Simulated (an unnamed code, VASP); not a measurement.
## One calculation of OsC3, two programs

```
CELL_PARAMETERS angstrom
3.52185 0.00000 0.00000
-1.76092 3.05001 0.00000
0.00000 0.00000 5.98625
ATOMIC_POSITIONS crystal
Os 0.00000 0.00000 0.00000
Os 0.00000 0.00000 0.50000
C 0.49996 0.00000 0.25000
C 0.00000 0.49996 0.25000
C 0.50004 0.50004 0.25000
C 0.50004 0.00000 0.75000
C 0.49996 0.49996 0.75000
C 0.00000 0.50004 0.75000
```

Alike in both runs: functional PBE; k mesh 6 × 6 × 4; occupations gaussian, width 0.1 eV; no spin polarisation.

The unnamed code relaxed the structure, and its values are those at the end. VASP's run is a single point on that final structure, the one shown.

|  | VASP | unnamed code |
| --- | --- | --- |
| version | VASP 6.6.1 | unnamed code |
| potentials or method | VASP PAW PBE potentials, release 64 (Os, C) | scalar-relativistic, plane waves, PAW |
| plane-wave cutoff (eV) | 520 | 420 |
| valence electrons in the cell | 40 | 56 |

|  | VASP | unnamed code | unnamed code less VASP |
| --- | --- | --- | --- |
| gap on the k mesh at the Fermi level (eV) | none | none | - |
| pressure (GPa) | 1.8 | 0.0 | -1.87 |

A gap of «none» marks a metal or a gap that the smearing closes. The functional is the same, so the differences come from potentials, cutoffs and numerics. VASP's potentials hold 40 valence electrons a cell and the unnamed code's 56, so a difference there can come from the potentials and not from the codes.

Spin-orbit coupling is off throughout.

Time and hardware:

|  | unnamed code | VASP |
| --- | --- | --- |
| wall time | 30 s | not given |
| run on | 1 thread | 1 core |
| processor | Intel Xeon 6975P-C (Granite Rapids) | Intel Xeon Platinum 8375C (Ice Lake) |
| launch command | `dft run input.yaml --threads 1 --pin off --max-ram 2560MiB --backend cpu --events-out ev --progress --plain --runs-dir out` | `mpirun -np 1 vasp_std > vasp.out` |

Each time is that of a single run on a host shared with other jobs, which can slow it. The unnamed code's time covers its whole relaxation, of 16 steps. The unnamed code was a development build. These times show the scale of the cost.
